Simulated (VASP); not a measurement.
# Al: single point with PBE

Crystal: Al.

```
Al
1.0
     1.39100   -2.40663    0.00000
     1.39100    2.40663    0.00000
     0.00000    0.00000    2.80407
Al
1
Direct
  0.00000 0.00000 0.50000
```

This isn't the form of Al at room conditions, which is fcc.

```json
{"Program": "VASP 6.6.1", "Task": "single point", "Functional": "PBE", "Potentials or basis": "VASP PAW PBE potentials, release 64 (Al)", "Cutoff": "520 eV", "k mesh": "22 × 22 × 20", "Occupations": "gaussian, width 0.1 eV", "Spin": "no spin polarisation"}
```

* Pressure: 0.0 GPa
* Band gap on the k mesh: zero (an odd number of electrons rules out a gap without spin polarisation)

Levels at points of the mesh, in eV from the Fermi level:
```csv
k point,band 1,band 2,band 3,band 4,band 5
"(0.00, 0.00, 0.00)",-10.12,7.35,7.48,12.94,12.98
"(0.50, 0.00, 0.00)",-3.92,-3.84,7.64,7.77,12.69
"(0.50, 0.50, 0.00)",-3.91,-3.83,7.61,7.75,12.71
"(0.00, 0.00, 0.50)",-6.28,-4.63,15.05,15.08,16.20
"(0.50, 0.00, 0.50)",-0.86,0.57,0.66,2.37,10.69
"(0.50, 0.50, 0.50)",-0.85,0.58,0.67,2.38,10.66
```

Wall time 88 s on 1 thread of Intel(R) Xeon(R) Platinum 8488C (Sapphire Rapids), on a shared host, peak memory 0.3 GiB.
